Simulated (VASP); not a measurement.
Wanted: the native input for a VASP 6.6.1 run.

| Item | Value |
| --- | --- |
| Task | single point |
| Functional | PBEsol |
| Potentials or basis | VASP PAW PBE potentials, release 64 (Ge_d, Sb, Te) |
| Cutoff | 520 eV |
| k mesh | 11 × 11 × 3 |
| Occupations | gaussian, width 0.15 eV |
| Spin | no spin polarisation |
| Dipole correction | no |
| Further INCAR settings | ALGO = Normal; EDIFF = 1e-06; NBANDS = 44 |

The structure of Ge2Sb2Te5 lies in POSCAR:

```
Ge2Sb2Te5
1.0
   -4.2017346381      0.0000000000      0.0000000000
   -2.1008673191     -3.6388089366      0.0000000000
    0.0000000000      0.0000000000     17.3560817248
Ge Sb Te
2 2 5
Direct
    1.0000000000      1.0000000000      0.8260353498
    0.0000000000      0.0000000000      0.1595604774
    0.3333333333      0.3333333333      0.6078111073
    0.6666666667      0.6666666667      0.3777847199
    0.0000000000      0.0000000000      0.4927979136
    0.3333333333      0.3333333333      0.2770098531
    0.6666666667      0.6666666667      0.7085859741
    0.3333333333      0.3333333333      0.9074205086
    0.6666666667      0.6666666667      0.0781753186
```

This cell differs from its parent crystal: the distance across one plane changed.

The input as run:

INCAR

```
SYSTEM = Ge2Sb2Te5
PREC = Accurate ; ENCUT = 520
EDIFF = 1E-6 ; ISMEAR = 0
SIGMA = 0.15 ; LREAL = .False.
LASPH = .True. ; NELM = 100
ALGO = Normal ; ISIF = 2
LWAVE = .False. ; LCHARG = .False.
GGA = PS ; NBANDS = 44
```

KPOINTS

```
regular mesh
0
Gamma
  11 11 3
  0 0 0
```

Potentials or basis: VASP PAW PBE potentials, release 64 (Ge_d, Sb, Te).

The run is started by

```sh
$ cat potpaw_PBE.64/Ge_d/POTCAR potpaw_PBE.64/Sb/POTCAR potpaw_PBE.64/Te/POTCAR > POTCAR
$ mpirun -np 1 vasp_std > vasp.out
```

It gave:

| Quantity | Value |
| --- | --- |
| Pressure | -0.2 GPa |
| Largest force | 0.084 eV/Å |
| Band gap on the k mesh | zero (bands 34 and 35 overlap by 0.04 eV) |

Caveat: the cell differs from its parent crystal (the distance across one plane changed); the PAW data sets were made with another functional, which shifts forces and pressure a little; spin-orbit coupling is left out, which moves the levels of the heavy elements; this functional lacks dispersion, which binds layers or chains, so the pressure and a relaxed spacing across them are unreliable.

Wall time 7 min on 1 thread of AMD EPYC 9R45 (Zen 5) (shared host), peak memory 0.63 GiB.
